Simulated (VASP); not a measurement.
# O (Fd-3m) in VASP: a series of runs

Runs on O. Level: PBE. Tasks: single point.

Everything below comes from runs of VASP 6.6.1. Logs are shortened: lines on timing, memory, paths and dates and some standing lists are left out, and cuts for length are marked.

**1. The cell of the first run**

Symmetry: Fd-3m, No. 227, cubic system. Conventional cell: a = 4.342 Å, b = 4.342 Å, c = 4.342 Å, α = 90.00°, β = 90.00°, γ = 90.00°. Within 2.5 Å of O (site symmetry -43m) lie 4 O at 1.88 Å.

**2. Single point, PBE**

INCAR

```
PREC     = Accurate       # precision mode
ENCUT    = 600            # plane-wave cutoff, eV
EDIFF    = 1E-6           # SCF threshold, eV
ISMEAR   = -1             # smearing method
SIGMA    = 0.018          # smearing width, eV
LREAL    = False          # projectors in reciprocal space
LASPH    = True           # aspherical terms in the spheres
NELM     = 120            # most SCF steps
ALGO     = Normal         # electronic algorithm
ISIF     = 2              # what is computed and relaxed
LWAVE    = False          # write WAVECAR
LCHARG   = False          # write CHGCAR
GGA      = PE             # functional
NBANDS   = 13             # bands
GGA_COMPAT= False
```

KPOINTS

```
Automatic mesh
0
Gamma
  10 10 10
```

POSCAR

```
O
1.0
    0.0000000000      2.1708564400      2.1708564400
    2.1708564400      0.0000000000      2.1708564400
    2.1708564400      2.1708564400      0.0000000000
O
2
Direct
    0.2500000000      0.2500000000      0.2500000000
    0.0000000000      0.0000000000      0.0000000000
```

Potentials or basis: VASP PAW PBE potentials, release 64 (O).

Launch:

```sh
cat potpaw_PBE.64/O/POTCAR > POTCAR
mpirun -np 1 vasp_std > vasp.out
```

OUTCAR:

```text
PREC = Accurate
   ENCUT = 600
   EDIFF = 1E-6
   ISMEAR = -1
   LREAL = False
   LASPH = True
   NELM = 120
   ISIF = 2
   GGA = PE

 ion  position               nearest neighbor table
   1  0.250  0.250  0.250-   2 1.88   2 1.88   2 1.88   2 1.88
   2  0.000  0.000  0.000-   1 1.88   1 1.88   1 1.88   1 1.88

  LATTYP: Found a face centered cubic cell.
 ALAT       =     4.3417128800

  Lattice vectors:

 A1 = (   0.0000000000,   2.1708564400,   2.1708564400)
 A2 = (   2.1708564400,   0.0000000000,   2.1708564400)
 A3 = (   2.1708564400,   2.1708564400,   0.0000000000)

Analysis of symmetry for initial positions (statically):
=====================================================================
 Subroutine PRICEL returns:
 Original cell was already a primitive cell.

 Routine SETGRP: Setting up the symmetry group for a
 face centered cubic supercell.

 Subroutine GETGRP returns: Found 48 space group operations
 (whereof 24 operations were pure point group operations)
 out of a pool of 48 trial point group operations.

The static configuration has the point symmetry T_d .
 The point group associated with its full space group is O_h .

Analysis of symmetry for dynamics (positions and initial velocities):
=====================================================================
 Subroutine PRICEL returns:
 Original cell was already a primitive cell.

 Routine SETGRP: Setting up the symmetry group for a
 face centered cubic supercell.

 Subroutine GETGRP returns: Found 48 space group operations
 (whereof 24 operations were pure point group operations)
 out of a pool of 48 trial point group operations.

The dynamic configuration has the point symmetry T_d .
 The point group associated with its full space group is O_h .

 Subroutine INISYM returns: Found 48 space group operations
 (whereof 24 operations are pure point group operations),
 and found     1 'primitive' translations

----------------------------------------------------------------------------------------

                                     Primitive cell

  volume of cell :      20.4608

  direct lattice vectors                    reciprocal lattice vectors
     0.000000000  2.170856440  2.170856440    -0.230323844  0.230323844  0.230323844
     2.170856440  0.000000000  2.170856440     0.230323844 -0.230323844  0.230323844
     2.170856440  2.170856440  0.000000000     0.230323844  0.230323844 -0.230323844

  length of vectors
     3.070054619  3.070054619  3.070054619     0.398932600  0.398932600  0.398932600

  position of ions in fractional coordinates (direct lattice)
     0.250000000  0.250000000  0.250000000
     0.000000000  0.000000000  0.000000000

  ion indices of the primitive-cell ions
   primitive index   ion index
                 1           1
                 2           2

----------------------------------------------------------------------------------------

 KPOINTS: Automatic mesh

Automatic generation of k-mesh.
 Grid dimensions read from file:
 generate k-points for:   10   10   10

 Generating k-lattice:

  Cartesian coordinates                     Fractional coordinates (reciprocal lattice)
    -0.023032384  0.023032384  0.023032384     0.100000000  0.000000000  0.000000000
     0.023032384 -0.023032384  0.023032384     0.000000000  0.100000000  0.000000000
     0.023032384  0.023032384 -0.023032384     0.000000000  0.000000000  0.100000000

  Length of vectors
     0.039893260  0.039893260  0.039893260

  Shift w.r.t. Gamma in fractional coordinates (k-lattice)
     0.000000000  0.000000000  0.000000000

 Subroutine IBZKPT returns following result:
 ===========================================

 Found     47 irreducible k-points:

 Following reciprocal coordinates:
            Coordinates               Weight
  0.000000  0.000000  0.000000      1.000000
  0.100000  0.000000  0.000000      8.000000
  0.200000  0.000000  0.000000      8.000000
  0.300000  0.000000  0.000000      8.000000
  0.400000  0.000000  0.000000      8.000000
  0.500000  0.000000  0.000000      4.000000
[... 16 lines left out ...]
  0.300000  0.300000  0.000000      6.000000
  0.400000  0.300000  0.000000     24.000000
 [... further k-points ...]
   k-points           NKPTS =     47   k-points in BZ     NKDIM =     47   number of bands    NBANDS=     13
   number of dos      NEDOS =    301   number of ions     NIONS =      2
   total plane-waves  NPLWV =  21952
   dimension x,y,z NGX =    28 NGY =   28 NGZ =   28
   dimension x,y,z NGXF=    56 NGYF=   56 NGZF=   56
   ions per type =               2
   NGX,Y,Z   is equivalent  to a cutoff of  15.16, 15.16, 15.16 a.u.
   NGXF,Y,Z  is equivalent  to a cutoff of  30.32, 30.32, 30.32 a.u.
 SYSTEM =  unknown system
   PREC   = accura    normal or accurate (medium, high low for compatibility)
   ISTART =      0    job   : 0-new  1-cont  2-samecut
   ICHARG =      2    charge: 1-file 2-atom 10-const
   ISPIN  =      1    spin polarized calculation?
   LNONCOLLINEAR =      F non collinear calculations
   LSORBIT =      F    spin-orbit coupling
   LASPH  =      T    aspherical Exc in radial PAW
   ENCUT  =  600.0 eV  44.10 Ry    6.64 a.u.   6.13  6.13  6.13*2*pi/ulx,y,z
   NELM   =    120;   NELMIN=  2; NELMDL= -5     # of ELM steps
   EDIFF  = 0.1E-05   stopping-criterion for ELM
   LREAL  =      F    real-space projection
   EDIFFG = 0.1E-04   stopping-criterion for IOM
   NSW    =      0    number of steps for IOM
   IBRION =     -1    ionic relax: 0-MD 1-quasi-New 2-CG
   NFREE  =      0    steps in history (QN), initial steepest desc. (CG)
   ISIF   =      2    stress and relaxation
   ISYM   =      2    0-nonsym 1-usesym 2-fastsym
   POTIM  = 0.5000    time-step for ionic-motion
   TEBEG  =    0.0;   TEEND  =   0.0 temperature during run
   PSTRESS=    0.0 pullay stress
   NELECT =      12.0000    total number of electrons
   NUPDOWN=      -1.0000    fix difference up-down
   EMIN   =  10.00;   EMAX   =-10.00  energy-range for DOS
   EFERMI =   0.00;   METHOD = LEGACY
   ISMEAR =    -1;   SIGMA  =   0.02  broadening in eV -4-tet -1-fermi 0-gaus
   EFERMI_NEDOS =   21; number of points for ismear=-14 and -15
   IALGO  =     38    algorithm
   IMIX   =      4    mixing-type and parameters
     AMIX     =   0.40;   BMIX     =  1.00
     AMIX_MAG =   1.60;   BMIX_MAG =  1.00
  volume/ion in A,a.u.               =      10.23        69.04
  Fermi-wavevector in a.u.,A,eV,Ry     =   1.370337  2.589562 25.549351  1.877824
  Thomas-Fermi vector in A             =   2.496132
   LORBIT       =      0    0 simple, 1 ext, 2 COOP (PROOUT), +10 PAW based schemes
   GGA     = PE    functional components
   LHFCALC =     F    Hartree Fock is set to
   AEXX    =    0.0000 exact exchange contribution
   IVDW    =     0    specifies the selected vdW correction
   LEPSILON=     F    determine dielectric tensor
   LRPA    =     F    only Hartree local field effects (RPA)
 non-spin polarized calculation
  energy-cutoff  :      600.00
  volume of cell :       20.46
 maximum number of plane-waves:       701
 NGX is ok and might be reduce to    28

 number of electron      12.0000001 magnetization

 Free energy of the ion-electron system (eV)
  ---------------------------------------------------
  ext. energy  EPLUGINS =         0.00000000
  ---------------------------------------------------
  free energy    TOTEN  =        -6.17479869 eV

  energy without entropy =       -6.17326702  energy(sigma->0) =       -6.17403285

 E-fermi :   0.8719     XC(G=0): -10.1627

 val. band max:        0.8394978782   @ k =  -0.3000   0.2000   0.0000
 cond. band min:       0.8952727880   @ k =   0.2000   0.1000   0.0000
 fundamental gap:      0.0557749098
 Fermi energy:         0.8719443223

 k-point     1 :       0.0000    0.0000    0.0000
  band No.  band energies     occupation
      1     -20.9373      2.00000
      2     -12.5755      2.00000
      3      -3.0552      2.00000
      4      -3.0552      2.00000
      5      -3.0552      2.00000
      6       0.2010      2.00000
      7       0.2010      2.00000
      8       0.2010      2.00000
      9      10.8753      0.00000
     10      24.8390      0.00000
     11      24.8390      0.00000
     12      24.8390      0.00000
     13      25.2575      0.00000

 k-point     2 :       0.1000    0.0000    0.0000
  band No.  band energies     occupation
      1     -20.8157      2.00000
      2     -12.8127      2.00000
      3      -3.1789      2.00000
      4      -3.1789      2.00000
      5      -3.1587      2.00000
      6       0.3251      2.00000
      7       0.3442      2.00000
      8       0.3442      2.00000
      9      11.2027      0.00000
     10      23.3436      0.00000
     11      23.3436      0.00000
     12      23.5193      0.00000
     13      27.2013      0.00000

 k-point     3 :       0.2000    0.0000    0.0000
  band No.  band energies     occupation
      1     -20.4661      2.00000
      2     -13.4508      2.00000
      3      -3.4709      2.00000
      4      -3.4606      2.00000
      5      -3.4606      2.00000
      6       0.6721      1.99997
      7       0.6721      1.99997
      8       0.7370      1.99889
      9      12.0139      0.00000
     10      21.4846      0.00000
     11      22.1966      0.00000
     12      22.1966      0.00000
     13      28.4685      0.00000
[... 305 lines left out ...]
 k-point    23 :       0.3000    0.3000    0.0000
  band No.  band energies     occupation
      1     -19.5339      2.00000
      2     -14.8524      2.00000
      3      -4.6067      2.00000
      4      -4.6067      2.00000
      5      -1.8677      2.00000
      6      -0.8677      2.00000
      7       1.9883      0.00000
      8       1.9883      0.00000
      9      13.4624      0.00000
     10      16.1016      0.00000
     11      25.0317      0.00000
     12      25.0317      0.00000
     13      27.4271      0.00000

 k-point    24 :       0.4000    0.3000    0.0000
  band No.  band energies     occupation
      1     -19.0165      2.00000
      2     -15.5284      2.00000
      3      -5.0157      2.00000
      4      -4.7964      2.00000
      5      -1.7097      2.00000
      6      -0.7891      2.00000
      7       2.2304      0.00000
      8       2.2804      0.00000
      9      13.8839      0.00000
     10      15.4789      0.00000
     11      24.3683      0.00000
     12      24.4209      0.00000
     13      28.0331      0.00000

 [... further k-points ...]

------------------------ aborting loop because EDIFF is reached ----------------------------------------

  FORCE on cell =-STRESS in cart. coord.  units (eV):
  Direction    XX          YY          ZZ          XY          YZ          ZX
  --------------------------------------------------------------------------------------
  -------------------------------------------------------------------------------------
  Total        0.7027482      0.7027482      0.7027482      0.0000000      0.0000000      0.0000000
  in kB       55.0284157     55.0284157     55.0284157      0.0000000      0.0000000      0.0000000
  external PRESSURE =      55.0284157 kB  Pullay stress =       0.0000000 kB

 VOLUME and BASIS-vectors are now :
 -----------------------------------------------------------------------------
  energy-cutoff  :      600.00
  volume of cell :       20.46
      direct lattice vectors                 reciprocal lattice vectors
     0.000000000  2.170856440  2.170856440    -0.230323844  0.230323844  0.230323844
     2.170856440  0.000000000  2.170856440     0.230323844 -0.230323844  0.230323844
     2.170856440  2.170856440  0.000000000     0.230323844  0.230323844 -0.230323844

 POSITION                                       TOTAL-FORCE (eV/Angst)
 -----------------------------------------------------------------------------------
      1.08543      1.08543      1.08543         0.000000      0.000000      0.000000
      0.00000      0.00000      0.00000        -0.000000     -0.000000     -0.000000
 -----------------------------------------------------------------------------------
    total drift:                                0.000000      0.000000      0.000000

  FREE ENERGIE OF THE ION-ELECTRON SYSTEM (eV)
  ---------------------------------------------------
  free  energy   TOTEN  =        -6.1747986862 eV

  energy  without entropy=       -6.1732670166  energy(sigma->0) =       -6.17403285
```

Run time: 14 s. Hardware: 1 thread of Intel Xeon Platinum 8259CL at 2.50GHz (Skylake/Cascade Lake), shared host; peak memory 0.14 GiB.

Results:

```
Free energy            : -6.1748 eV
Pressure               : 5.5 GPa
Band gap on the k mesh : zero (bands 6 and 7 overlap by 1.13 eV)
```

Caveat: the cell stands under pressure.

**3. Single point, PBE**

This run uses another cell than the first one, of 10.64 Å³/atom.

INCAR

```
PREC = Accurate
ENCUT = 600
EDIFF = 1E-6
ISMEAR = 0
SIGMA = 0.1
LREAL = False
LASPH = True
NELM = 120
ALGO = Normal
ISIF = 2
LWAVE = False
LCHARG = False
GGA = PE
NBANDS = 13
GGA_COMPAT = False
```

KPOINTS

```
regular mesh
0
Gamma
  10 10 10
```

POSCAR

```
O
1.0
    0.0000000000      2.1994236165      2.1994236165
    2.1994236165      0.0000000000      2.1994236165
    2.1994236165      2.1994236165      0.0000000000
O
2
Direct
    0.2500000000      0.2500000000      0.2500000000
    0.0000000000      0.0000000000      0.0000000000
```

Potentials or basis: VASP PAW PBE potentials, release 64 (O).

Launch:

```sh
cat potpaw_PBE.64/O/POTCAR > POTCAR
mpirun -np 1 vasp_std > vasp.out
```

OUTCAR:

```text
PREC = Accurate
   ENCUT = 600
   EDIFF = 1E-6
   ISMEAR = 0
   LREAL = False
   LASPH = True
   NELM = 120
   ISIF = 2
   GGA = PE

 ion  position               nearest neighbor table
   1  0.250  0.250  0.250-   2 1.90   2 1.90   2 1.90   2 1.90
   2  0.000  0.000  0.000-   1 1.90   1 1.90   1 1.90   1 1.90

  LATTYP: Found a face centered cubic cell.
 ALAT       =     4.3988472330

  Lattice vectors:

 A1 = (   0.0000000000,   2.1994236165,   2.1994236165)
[... 572 lines left out ...]

------------------------ aborting loop because EDIFF is reached ----------------------------------------

  FORCE on cell =-STRESS in cart. coord.  units (eV):
  Direction    XX          YY          ZZ          XY          YZ          ZX
  --------------------------------------------------------------------------------------
  -------------------------------------------------------------------------------------
  Total        0.0317448      0.0317448      0.0317448     -0.0000000     -0.0000000      0.0000000
  in kB        2.3901544      2.3901544      2.3901544     -0.0000000     -0.0000000      0.0000000
  external PRESSURE =       2.3901544 kB  Pullay stress =       0.0000000 kB

 VOLUME and BASIS-vectors are now :
 -----------------------------------------------------------------------------
  energy-cutoff  :      600.00
  volume of cell :       21.28
      direct lattice vectors                 reciprocal lattice vectors
     0.000000000  2.199423616  2.199423616    -0.227332287  0.227332287  0.227332287
     2.199423616  0.000000000  2.199423616     0.227332287 -0.227332287  0.227332287
     2.199423616  2.199423616  0.000000000     0.227332287  0.227332287 -0.227332287

 POSITION                                       TOTAL-FORCE (eV/Angst)
 -----------------------------------------------------------------------------------
      1.09971      1.09971      1.09971         0.000000      0.000000      0.000000
      0.00000      0.00000      0.00000        -0.000000     -0.000000     -0.000000
 -----------------------------------------------------------------------------------
    total drift:                                0.000000      0.000000      0.000000

  FREE ENERGIE OF THE ION-ELECTRON SYSTEM (eV)
  ---------------------------------------------------
  free  energy   TOTEN  =        -6.1941382925 eV

  energy  without entropy=       -6.1870395299  energy(sigma->0) =       -6.19058891
```

Wall time 15 s (1 thread of Intel Xeon Platinum 8259CL at 2.50GHz (Skylake/Cascade Lake), shared host); peak memory 0.14 GiB.

Results:

| Property | Result |
| --- | --- |
| Free energy | -6.1941 eV |
| Pressure | 0.2 GPa |
| Band gap on the k mesh | zero (bands 6 and 7 overlap by 1.07 eV) |

The gap in the log of VASP goes by the Fermi energy; the results here count the filled bands.